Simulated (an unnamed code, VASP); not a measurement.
## Two plane-wave programs on AlNi3

```
Al Ni
1.0
     0.00000    2.88874    2.88874
     2.88874    0.00000    2.88874
     2.88874    2.88874    0.00000
Al Ni
1 3
Direct
  0.50000 0.50000 0.50000
  0.25000 0.25000 0.25000
  0.00000 0.00000 0.00000
  0.75000 0.75000 0.75000
```

Alike in both runs: task single point; functional PBEsol; k mesh 14 × 14 × 14; occupations gaussian, width 0.1 eV; no spin polarisation.

|  | VASP | unnamed code |
| --- | --- | --- |
| version | VASP 6.6.1 | unnamed code |
| potentials or method | VASP PAW PBE potentials, release 64 (Al, Ni) | scalar-relativistic, plane waves, PAW |
| plane-wave cutoff (eV) | 520 | 420 |
| valence electrons in the cell | 33 | 57 |

|  | VASP | unnamed code | unnamed code less VASP |
| --- | --- | --- | --- |
| gap on the k mesh at the Fermi level (eV) | none | none | - |
| pressure (GPa) | -15.2 | -15.4 | -0.19 |

VASP's potentials were made for PBE, not for PBEsol. A gap of «none» marks a metal or a gap that the smearing closes. The functional is the same, so the differences come from potentials, cutoffs and numerics. VASP's potentials hold 33 valence electrons a cell and the unnamed code's 57, so a difference there can come from the potentials and not from the codes.

Time and hardware:

- unnamed code: 16 s of wall time on 1 thread of an Intel Xeon at 2.5 GHz (Skylake/Cascade Lake), started by `dft run input.yaml --threads 1 --pin off --max-ram 2560MiB --backend cpu --events-out ev --progress --plain --runs-dir out`.

Each run was timed once on a host shared with other jobs, which can slow it. A run may also have computed things that aren't shown. The unnamed code was a development build.
